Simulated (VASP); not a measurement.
A run of VASP 6.6.1 is set up as follows.

Contents of POSCAR:

```
NaH
1.0
    0.0000000000      2.5969210614      2.5969210614
    2.5969210614      0.0000000000      2.5969210614
    2.5969210614      2.5969210614      0.0000000000
Na H
1 1
Direct
    0.0000000000      0.0000000000      0.0000000000
    0.2500000000      0.2500000000      0.2500000000
```

INCAR.step1

```
PREC = Accurate ; ENCUT = 550
ISMEAR = 0 ; SIGMA = 0.01
LREAL = False ; LASPH = True
NELM = 120 ; NBANDS = 11
GGA = PE ; ALGO = Normal
EDIFF = 1E-5 ; LWAVE = True
LCHARG = False ; GGA_COMPAT = False
```

INCAR.step2

```
PREC = Accurate ; ENCUT = 550
EDIFF = 1E-6 ; ISMEAR = 0
SIGMA = 0.01 ; LREAL = False
LASPH = True ; NELM = 120
ALGO = Normal ; ISIF = 2
LWAVE = False ; LCHARG = False
METAGGA = R2SCAN ; LMIXTAU = True
NBANDS = 11 ; ISTART = 1
GGA_COMPAT = False
```

KPOINTS

```
Automatic mesh
0
Gamma
  5 5 5
```

Potentials or basis: VASP PAW PBE potentials, release 64 (Na_pv, H).

Command:

```bash
$ cat potpaw_PBE.64/Na_pv/POTCAR potpaw_PBE.64/H/POTCAR > POTCAR
$ cp INCAR.step1 INCAR
$ mpirun -np 1 vasp_std > vasp.out
$ cp INCAR.step2 INCAR
$ mpirun -np 1 vasp_std > vasp.out
```

Task: Predict the band gap on the k mesh.

Result: 4.61 eV (least direct gap 5.12 eV).

Task: Predict the pressure.

Result: -0.1 GPa.

Caveat: the structure was generated, so it needn't be the stable form of NaH; the PAW data sets were made with another functional, which shifts forces and pressure a little; an odd mesh through Γ misses points on the zone boundary, where band edges can lie.

Run time: the r2SCAN single point behind this (2 atoms in its input) needed 34 s (wall time) on one MPI rank of Intel Xeon 8259CL. The host was shared, so the time is rough.
